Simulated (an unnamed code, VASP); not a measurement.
## One calculation of MoAu6, two programs

Contents of INCAR:

```
SYSTEM = MoAu6
  PREC = Accurate
  ENCUT = 600
  EDIFF = 1E-7
  ISMEAR = 0
  SIGMA = 0.1
  LREAL = .False.
  LASPH = .True.
  NELM = 100
  ALGO = Normal
  ISIF = 3
  LWAVE = .False.
  LCHARG = .False.
  GGA = PE
  IBRION = 2
  NSW = 100
  EDIFFG = -0.01
```

Contents of KPOINTS:

```
regular mesh
0
Gamma
  6 6 6
  0 0 0
```

POSCAR

```
MoAu6
1.0
    6.4519339189      0.0000000000      0.0000000000
    0.0000000000      6.4519339189      0.0000000000
    0.0000000000      0.0000000000      6.4519339189
Mo Au
1 6
Direct
    0.0000000000      0.0000000000      0.0000000000
    0.8026151738      0.5000000000      0.5000000000
    0.1973848262      0.5000000000      0.5000000000
    0.5000000000      0.5000000000      0.8026151738
    0.5000000000      0.5000000000      0.1973848262
    0.5000000000      0.1973848262      0.5000000000
    0.5000000000      0.8026151738      0.5000000000
```

Input for the unnamed code:

```yaml
crystal:
  lattice:
    - [6.4519339189, 0.0, 0.0]
    - [0.0, 6.4519339189, 0.0]
    - [0.0, 0.0, 6.4519339189]
  atoms:
    - { symbol: Mo, position: [0.0, 0.0, 0.0] }
    - { symbol: Au, position: [0.8026151738, 0.5, 0.5] }
    - { symbol: Au, position: [0.1973848262, 0.5, 0.5] }
    - { symbol: Au, position: [0.5, 0.5, 0.8026151738] }
    - { symbol: Au, position: [0.5, 0.5, 0.1973848262] }
    - { symbol: Au, position: [0.5, 0.1973848262, 0.5] }
    - { symbol: Au, position: [0.5, 0.8026151738, 0.5] }
basis:
  ecutwfc: 420
kpoints:
  mp_grid: { grid: [6, 6, 6] }
hamiltonian:
  xc: pbe
scf:
  occupations: { method: gaussian, width: 0.1 }
output:
  forces: true
  stress: true
  eigenvalues: true
relax:
  adjacent_minimum: "off"
  f_tol: 0.01
  max_steps: 80
  cell: { stress_tol: 0.05 }
```

Change from the starting cell: species swapped into the LaB6 type (Pm-3m, No. 221).

Alike in both runs: task relaxation of cell and atoms; functional PBE; k mesh 6 × 6 × 6; occupations gaussian, width 0.1 eV; no spin polarisation.

```csv
,VASP,unnamed code
version,VASP 6.6.1,unnamed code
potentials or method,"VASP PAW PBE potentials, release 64 (Mo_sv, Au)","scalar-relativistic, plane waves, PAW"
plane-wave cutoff (eV),600,420
valence electrons in the cell,80,128
```

|  | VASP | unnamed code | unnamed code less VASP |
| --- | --- | --- | --- |
| gap on the k mesh at the Fermi level, each at its own relaxed structure (eV) | none | none | - |
| relaxed volume (Å³/atom) | 38.30 | 38.35 | +0.049 |
| relaxed length of the cell vector where the two differ most in proportion (Å) | 6.448 | 6.451 | +0.0027 |

A gap of «none» marks a metal or a gap that the smearing closes. VASP's potentials hold 80 valence electrons a cell and the unnamed code's 128, so a difference there can come from the potentials and not from the codes.

Neither program's run includes spin-orbit coupling.

Time and hardware:

- unnamed code: 118 s of wall time on 1 thread of an Intel Xeon Platinum 8488C (Sapphire Rapids), started by `dft run input.yaml --threads 1 --pin off --max-ram 2048MiB --backend cpu --events-out ev --progress --plain --runs-dir out`.

Each run was timed once on a host shared with other jobs, which can slow it. The unnamed code's time covers its whole relaxation, of 4 steps. The unnamed code was a development build.
